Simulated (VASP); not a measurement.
# HgTe (F-43m) in VASP: single point with LDA

Aim: the single point of HgTe with LDA.

Everything below comes from runs of VASP 6.6.1. Logs are shortened: lines on timing, memory, paths and dates and some standing lists are left out, and cuts for length are marked.

## (1) The cell of the first run

The structure is cubic, space group F-43m (No. 216). The conventional cell has a = 6.435 Å, b = 6.435 Å, c = 6.435 Å, α = 90.00°, β = 90.00°, γ = 90.00°. Within 3.7 Å of Hg (site symmetry -43m) lie 4 Te at 2.79 Å. Te (site symmetry -43m) has 4 Hg at 2.79 Å within 3.7 Å.

## (2) Single point, LDA

Contents of POSCAR:

```
HgTe
1.0
    0.0000000000      3.2176058028      3.2176058028
    3.2176058028      0.0000000000      3.2176058028
    3.2176058028      3.2176058028      0.0000000000
Hg Te
1 1
Direct
    0.0000000000      0.0000000000      0.0000000000
    0.2500000000      0.2500000000      0.2500000000
```

Contents of INCAR.step1:

```
PREC = Accurate
ENCUT = 400
EDIFF = 1E-6
ISMEAR = 0
SIGMA = 0.1
LREAL = False
LASPH = True
NELM = 120
ALGO = Normal
ISIF = 2
LWAVE = False
LCHARG = True
NBANDS = 16
GGA_COMPAT = False
NEDOS = 2001
LORBIT = 11
```

Contents of KPOINTS.step1:

```
regular mesh
0
Gamma
  12 12 12
```

Contents of INCAR.step2:

```
PREC = Accurate
ENCUT = 400
EDIFF = 1E-6
ISMEAR = -5
SIGMA = 0.1
LREAL = False
LASPH = True
NELM = 120
ALGO = Normal
ISIF = 2
LWAVE = False
LCHARG = False
LORBIT = 11
NBANDS = 16
NEDOS = 1001
ICHARG = 11
GGA_COMPAT = False
```

Contents of KPOINTS.step2:

```
regular mesh
0
Gamma
  18 18 18
```

Potentials or basis: VASP PAW LDA potentials, release 64 (Hg, Te).

The run is started by

```
cat potpaw_LDA.64/Hg/POTCAR potpaw_LDA.64/Te/POTCAR > POTCAR
cp INCAR.step1 INCAR
cp KPOINTS.step1 KPOINTS
mpirun -np 1 vasp_std > vasp.out
cp INCAR.step2 INCAR
cp KPOINTS.step2 KPOINTS
mpirun -np 1 vasp_std > vasp.out
```

OUTCAR:

```text
PREC = Accurate
   ENCUT = 400
   EDIFF = 1E-6
   ISMEAR = -5
   LREAL = False
   LASPH = True
   NELM = 120
   ISIF = 2
   LORBIT = 11
   ICHARG = 11

 ion  position               nearest neighbor table
   1  0.000  0.000  0.000-   2 2.79   2 2.79   2 2.79   2 2.79
   2  0.250  0.250  0.250-   1 2.79   1 2.79   1 2.79   1 2.79

  LATTYP: Found a face centered cubic cell.
 ALAT       =     6.4352116056

  Lattice vectors:

 A1 = (   0.0000000000,   3.2176058028,   3.2176058028)
 A2 = (   3.2176058028,   0.0000000000,   3.2176058028)
 A3 = (   3.2176058028,   3.2176058028,   0.0000000000)

Analysis of symmetry for initial positions (statically):
=====================================================================
 Subroutine PRICEL returns:
 Original cell was already a primitive cell.

 Routine SETGRP: Setting up the symmetry group for a
 face centered cubic supercell.

 Subroutine GETGRP returns: Found 24 space group operations
 (whereof 24 operations were pure point group operations)
 out of a pool of 48 trial point group operations.

The static configuration has the point symmetry T_d .

Analysis of symmetry for dynamics (positions and initial velocities):
=====================================================================
 Subroutine PRICEL returns:
 Original cell was already a primitive cell.

 Routine SETGRP: Setting up the symmetry group for a
 face centered cubic supercell.

 Subroutine GETGRP returns: Found 24 space group operations
 (whereof 24 operations were pure point group operations)
 out of a pool of 48 trial point group operations.

The dynamic configuration has the point symmetry T_d .

 Subroutine INISYM returns: Found 24 space group operations
 (whereof 24 operations are pure point group operations),
 and found     1 'primitive' translations

----------------------------------------------------------------------------------------

                                     Primitive cell

  volume of cell :      66.6237

  direct lattice vectors                    reciprocal lattice vectors
     0.000000000  3.217605803  3.217605803    -0.155395045  0.155395045  0.155395045
     3.217605803  0.000000000  3.217605803     0.155395045 -0.155395045  0.155395045
     3.217605803  3.217605803  0.000000000     0.155395045  0.155395045 -0.155395045

  length of vectors
     4.550381765  4.550381765  4.550381765     0.269152114  0.269152114  0.269152114

  position of ions in fractional coordinates (direct lattice)
     0.000000000  0.000000000  0.000000000
     0.250000000  0.250000000  0.250000000

  ion indices of the primitive-cell ions
   primitive index   ion index
                 1           1
                 2           2

----------------------------------------------------------------------------------------

 KPOINTS: regular mesh

Automatic generation of k-mesh.
 Grid dimensions read from file:
 generate k-points for:   18   18   18

 Generating k-lattice:

  Cartesian coordinates                     Fractional coordinates (reciprocal lattice)
    -0.008633058  0.008633058  0.008633058     0.055555556  0.000000000  0.000000000
     0.008633058 -0.008633058  0.008633058     0.000000000  0.055555556  0.000000000
     0.008633058  0.008633058 -0.008633058     0.000000000  0.000000000  0.055555556

  Length of vectors
     0.014952895  0.014952895  0.014952895

  Shift w.r.t. Gamma in fractional coordinates (k-lattice)
     0.000000000  0.000000000  0.000000000

 TETIRR: Found    806 inequivalent tetrahedra from    34992

 Subroutine IBZKPT returns following result:
 ===========================================

 Found    195 irreducible k-points:

 Following reciprocal coordinates:
            Coordinates               Weight
  0.000000  0.000000  0.000000      1.000000
  0.055556  0.000000  0.000000      8.000000
  0.111111  0.000000  0.000000      8.000000
  0.166667  0.000000  0.000000      8.000000
  0.222222  0.000000  0.000000      8.000000
  0.277778  0.000000  0.000000      8.000000
[... 16 lines left out ...]
 -0.277778  0.055556  0.000000     24.000000
 -0.222222  0.055556  0.000000     24.000000
 [... further k-points ...]
   k-points           NKPTS =    195   k-points in BZ     NKDIM =    195   number of bands    NBANDS=     16
   number of dos      NEDOS =   1001   number of ions     NIONS =      2
   total plane-waves  NPLWV =  27000
   dimension x,y,z NGX =    30 NGY =   30 NGZ =   30
   dimension x,y,z NGXF=    60 NGYF=   60 NGZF=   60
   ions per type =               1   1
   NGX,Y,Z   is equivalent  to a cutoff of  10.96, 10.96, 10.96 a.u.
   NGXF,Y,Z  is equivalent  to a cutoff of  21.92, 21.92, 21.92 a.u.
 SYSTEM =  unknown system
   PREC   = accura    normal or accurate (medium, high low for compatibility)
   ISTART =      0    job   : 0-new  1-cont  2-samecut
   ICHARG =     11    charge: 1-file 2-atom 10-const
   ISPIN  =      1    spin polarized calculation?
   LNONCOLLINEAR =      F non collinear calculations
   LSORBIT =      F    spin-orbit coupling
   LASPH  =      T    aspherical Exc in radial PAW
   ENCUT  =  400.0 eV  29.40 Ry    5.42 a.u.   7.42  7.42  7.42*2*pi/ulx,y,z
   NELM   =    120;   NELMIN=  2; NELMDL=  0     # of ELM steps
   EDIFF  = 0.1E-05   stopping-criterion for ELM
   LREAL  =      F    real-space projection
   EDIFFG = 0.1E-04   stopping-criterion for IOM
   NSW    =      0    number of steps for IOM
   IBRION =     -1    ionic relax: 0-MD 1-quasi-New 2-CG
   NFREE  =      0    steps in history (QN), initial steepest desc. (CG)
   ISIF   =      2    stress and relaxation
   ISYM   =      2    0-nonsym 1-usesym 2-fastsym
   POTIM  = 0.5000    time-step for ionic-motion
   TEBEG  =    0.0;   TEEND  =   0.0 temperature during run
   PSTRESS=    0.0 pullay stress
   NELECT =      18.0000    total number of electrons
   NUPDOWN=      -1.0000    fix difference up-down
   EMIN   =  10.00;   EMAX   =-10.00  energy-range for DOS
   EFERMI =   0.00;   METHOD = LEGACY
   ISMEAR =    -5;   SIGMA  =   0.10  broadening in eV -4-tet -1-fermi 0-gaus
   EFERMI_NEDOS =   21; number of points for ismear=-14 and -15
   IALGO  =     38    algorithm
   IMIX   =      4    mixing-type and parameters
     AMIX     =   0.40;   BMIX     =  1.00
     AMIX_MAG =   1.60;   BMIX_MAG =  1.00
  volume/ion in A,a.u.               =      33.31       224.80
  Fermi-wavevector in a.u.,A,eV,Ry     =   1.058334  1.999962 15.239495  1.120071
  Thomas-Fermi vector in A             =   2.193640
   LORBIT       =     11    0 simple, 1 ext, 2 COOP (PROOUT), +10 PAW based schemes
   GGA     = CA    functional components
   LHFCALC =     F    Hartree Fock is set to
   AEXX    =    0.0000 exact exchange contribution
   IVDW    =     0    specifies the selected vdW correction
   LEPSILON=     F    determine dielectric tensor
   LRPA    =     F    only Hartree local field effects (RPA)
 non-spin polarized calculation
 Fermi weights with tetrahedron method with Bloechl corrections
  energy-cutoff  :      400.00
  volume of cell :       66.62
 maximum number of plane-waves:      1243
 NGX is ok and might be reduce to    30

 number of electron      17.9999992 magnetization

 Free energy of the ion-electron system (eV)
  ---------------------------------------------------
  ext. energy  EPLUGINS =         0.00000000
  ---------------------------------------------------
  free energy    TOTEN  =        -5.03949794 eV

  energy without entropy =       -5.03949794  energy(sigma->0) =       -5.03949794

 E-fermi :   3.0462     XC(G=0):  -9.1588

 val. band max:        3.0462099072   @ k =   0.0000   0.0000   0.0000
 cond. band min:       3.0462099489   @ k =   0.0000   0.0000   0.0000
 fundamental gap:      0.0000000416
 Fermi energy:         3.0462317332

 k-point     1 :       0.0000    0.0000    0.0000
  band No.  band energies     occupation
      1      -9.0916      2.00000
      2      -4.4075      2.00000
      3      -4.4075      2.00000
      4      -4.4075      2.00000
      5      -3.8555      2.00000
      6      -3.8555      2.00000
[... 8 lines left out ...]
     15      12.5794      0.00000
     16      12.5796      0.00000

 k-point     2 :       0.0556    0.0000    0.0000
  band No.  band energies     occupation
      1      -9.0754      2.00000
      2      -4.4029      2.00000
      3      -4.4029      2.00000
      4      -4.4029      2.00000
      5      -3.8561      2.00000
      6      -3.8561      2.00000
[... 8 lines left out ...]
     15      12.1637      0.00000
     16      12.1638      0.00000

 k-point     3 :       0.1111    0.0000    0.0000
  band No.  band energies     occupation
      1      -9.0282      2.00000
      2      -4.3898      2.00000
      3      -4.3898      2.00000
      4      -4.3869      2.00000
      5      -3.8576      2.00000
      6      -3.8576      2.00000
[... 8 lines left out ...]
     15      11.7721      0.00000
     16      11.7721      0.00000

 k-point     4 :       0.1667    0.0000    0.0000
  band No.  band energies     occupation
      1      -8.9544      2.00000
      2      -4.3701      2.00000
      3      -4.3701      2.00000
      4      -4.3542      2.00000
      5      -3.8588      2.00000
      6      -3.8588      2.00000
[... 8 lines left out ...]
     15      11.5165      0.00000
     16      11.5165      0.00000

 k-point     5 :       0.2222    0.0000    0.0000
  band No.  band energies     occupation
      1      -8.8612      2.00000
      2      -4.3472      2.00000
      3      -4.3472      2.00000
      4      -4.2960      2.00000
      5      -3.8585      2.00000
      6      -3.8585      2.00000
[... 8 lines left out ...]
     15      11.4311      0.00000
     16      11.4311      0.00000

 k-point     6 :       0.2778    0.0000    0.0000
  band No.  band energies     occupation
      1      -8.7586      2.00000
      2      -4.3246      2.00000
      3      -4.3246      2.00000
      4      -4.2023      2.00000
      5      -3.8556      2.00000
      6      -3.8556      2.00000
[... 8 lines left out ...]
     15      11.5401      0.00000
     16      11.5401      0.00000
[... 267 lines left out ...]
 k-point    21 :      -0.3889    0.0556    0.0000
  band No.  band energies     occupation
      1      -8.5448      2.00000
      2      -4.2847      2.00000
      3      -4.2824      2.00000
      4      -3.8576      2.00000
      5      -3.8477      2.00000
      6      -3.7818      2.00000
[... 8 lines left out ...]
     15      12.1199      0.00000
     16      12.8428      0.00000

 k-point    22 :      -0.3333    0.0556    0.0000
  band No.  band energies     occupation
      1      -8.6194      2.00000
      2      -4.2987      2.00000
      3      -4.2927      2.00000
      4      -4.0072      2.00000
      5      -3.8568      2.00000
      6      -3.8341      2.00000
[... 8 lines left out ...]
     15      11.6350      0.00000
     16      12.4212      0.00000

 k-point    23 :      -0.2778    0.0556    0.0000
  band No.  band energies     occupation
      1      -8.7140      2.00000
      2      -4.3180      2.00000
      3      -4.3090      2.00000
      4      -4.1581      2.00000
      5      -3.8638      2.00000
      6      -3.8429      2.00000
[... 8 lines left out ...]
     15      11.2883      0.00000
     16      12.0531      0.00000

 k-point    24 :      -0.2222    0.0556    0.0000
  band No.  band energies     occupation
      1      -8.8158      2.00000
      2      -4.3407      2.00000
      3      -4.3305      2.00000
      4      -4.2644      2.00000
      5      -3.8672      2.00000
      6      -3.8483      2.00000
[... 8 lines left out ...]
     15      11.1250      0.00000
     16      11.8237      0.00000

 [... further k-points ...]

------------------------ aborting loop because EDIFF is reached ----------------------------------------

  FORCE on cell =-STRESS in cart. coord.  units (eV):
  Direction    XX          YY          ZZ          XY          YZ          ZX
  --------------------------------------------------------------------------------------
  -------------------------------------------------------------------------------------
  Total        0.1039739      0.1039739      0.1039739     -0.0000000      0.0000000      0.0000000
  in kB        2.5003820      2.5003820      2.5003820     -0.0000000      0.0000000      0.0000000
  external PRESSURE =       2.5003820 kB  Pullay stress =       0.0000000 kB

 VOLUME and BASIS-vectors are now :
 -----------------------------------------------------------------------------
  energy-cutoff  :      400.00
  volume of cell :       66.62
      direct lattice vectors                 reciprocal lattice vectors
     0.000000000  3.217605803  3.217605803    -0.155395045  0.155395045  0.155395045
     3.217605803  0.000000000  3.217605803     0.155395045 -0.155395045  0.155395045
     3.217605803  3.217605803  0.000000000     0.155395045  0.155395045 -0.155395045

 POSITION                                       TOTAL-FORCE (eV/Angst)
 -----------------------------------------------------------------------------------
      0.00000      0.00000      0.00000        -0.000000     -0.000000     -0.000000
      1.60880      1.60880      1.60880         0.000000      0.000000      0.000000
 -----------------------------------------------------------------------------------
    total drift:                                0.000000      0.000000      0.000000

  FREE ENERGIE OF THE ION-ELECTRON SYSTEM (eV)
  ---------------------------------------------------
  free  energy   TOTEN  =        -5.0394979401 eV

  energy  without entropy=       -5.0394979401  energy(sigma->0) =       -5.03949794

 total charge

# of ion       s       p       d       tot
------------------------------------------
    1        0.759   0.436   9.350  10.545
    2        1.376   1.977   0.037   3.389
--------------------------------------------------
tot          2.134   2.413   9.387  13.934
```

It took 1.8 min on 1 thread of Intel Xeon (Emerald Rapids), shared host; peak memory 0.26 GiB.

Results:

* Valence electrons inside the program's atomic spheres: Hg 10.54; Te 3.39

Caveat: spin-orbit coupling is left out, which moves the levels of the heavy elements.
